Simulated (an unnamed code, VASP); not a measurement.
# LiY3 in VASP and in the unnamed code

File INCAR:

```
SYSTEM = LiY3
ALGO     = Normal         ! electronic algorithm
EDIFF    = 1E-6           ! SCF threshold, eV
EDIFFG   = -0.04          ! ionic threshold
ENCUT    = 600            ! plane-wave cutoff, eV
GGA      = PE             ! functional
IBRION   = 2              ! ionic algorithm
ISIF     = 3              ! what is computed and relaxed
ISMEAR   = 0              ! smearing method
LASPH    = .TRUE.         ! aspherical terms in the spheres
LCHARG   = .FALSE.        ! write CHGCAR
LREAL    = .FALSE.        ! projectors in reciprocal space
LWAVE    = .FALSE.        ! write WAVECAR
NELM     = 80             ! most SCF steps
NSW      = 90             ! ionic steps
PREC     = Accurate       ! precision mode
SIGMA    = 0.1            ! smearing width, eV
```

The input KPOINTS:

```
k-points
0
G
  6 6 6
  0 0 0
```

File POSCAR:

```
LiY3
1.0
    5.3667425500      0.0000000000      0.0000000000
   -2.6833712800      4.6477353900      0.0000000000
    0.0000000000      0.0000000000      3.6996852700
Li Y
1 3
Direct
    0.0000000000      0.0000000000      0.0000000000
    0.5000000000      0.0000000000      0.5000000000
    0.0000000000      0.5000000000      0.5000000000
    0.5000000000      0.5000000000      0.5000000000
```

Input for the unnamed code:

```yaml
crystal:
  lattice:
    - [5.36674255, 0.0, 0.0]
    - [-2.68337128, 4.64773539, 0.0]
    - [0.0, 0.0, 3.69968527]
  atoms:
    - { symbol: Li, position: [0.0, 0.0, 0.0] }
    - { symbol: "Y", position: [0.5, 0.0, 0.5] }
    - { symbol: "Y", position: [0.0, 0.5, 0.5] }
    - { symbol: "Y", position: [0.5, 0.5, 0.5] }
basis:
  ecutwfc: 420
kpoints:
  mp_grid: { grid: [6, 6, 6] }
hamiltonian:
  xc: pbe
scf:
  occupations: { method: gaussian, width: 0.1 }
  lower_state_search: "off"
output:
  forces: true
  stress: true
  eigenvalues: true
relax:
  adjacent_minimum: "off"
  f_tol: 0.04
  max_steps: 70
  cell: { stress_tol: 0.4 }
```

Alike in both runs: task relaxation of cell and atoms; functional PBE; k mesh 6 × 6 × 6; occupations gaussian, width 0.1 eV; no spin polarisation.

```csv
,VASP,unnamed code
version,VASP 6.6.1,unnamed code
potentials or method,"VASP PAW PBE potentials, release 64 (Li_sv, Y_sv), cutoff 600 eV","scalar-relativistic, plane waves, PAW"
valence electrons in the cell,36,36
```

The unnamed code gave:

```
gap on the k mesh at the Fermi level, each at its own relaxed structure (eV) : none
relaxed volume (Å³/atom)                                                     : 30.32
relaxed cell length with the largest relative difference (Å)                 : 6.594
```

**Question.** Which values does VASP return?

**Answer.** gap on the k mesh at the Fermi level, each at its own relaxed structure (eV): none; relaxed volume (Å³/atom): 30.30; relaxed cell length with the largest relative difference (Å): 6.591.

A gap of «none» marks a metal or a gap that the smearing closes.

Noted on VASP's run: the cutoff is short for stress, so the pressure is rough; the volume moved by over 15 %.

Cost of the runs:

|  | VASP | unnamed code |
| --- | --- | --- |
| wall time | not given | 38 s |
| run on | 1 core | 1 thread |
| processor | virtual AMD Turin | Intel Xeon Platinum 8259CL (Skylake/Cascade Lake) |
| launch command | `mpirun -np 1 vasp_std > vasp.out` | `dft run input.yaml --threads 1 --pin off --max-ram 2560MiB --backend cpu --events-out ev --progress --plain --runs-dir out` |

Each run was timed once on a shared host, so it is rough. The unnamed code's time covers its whole relaxation, of 8 steps. The unnamed code was a development build.
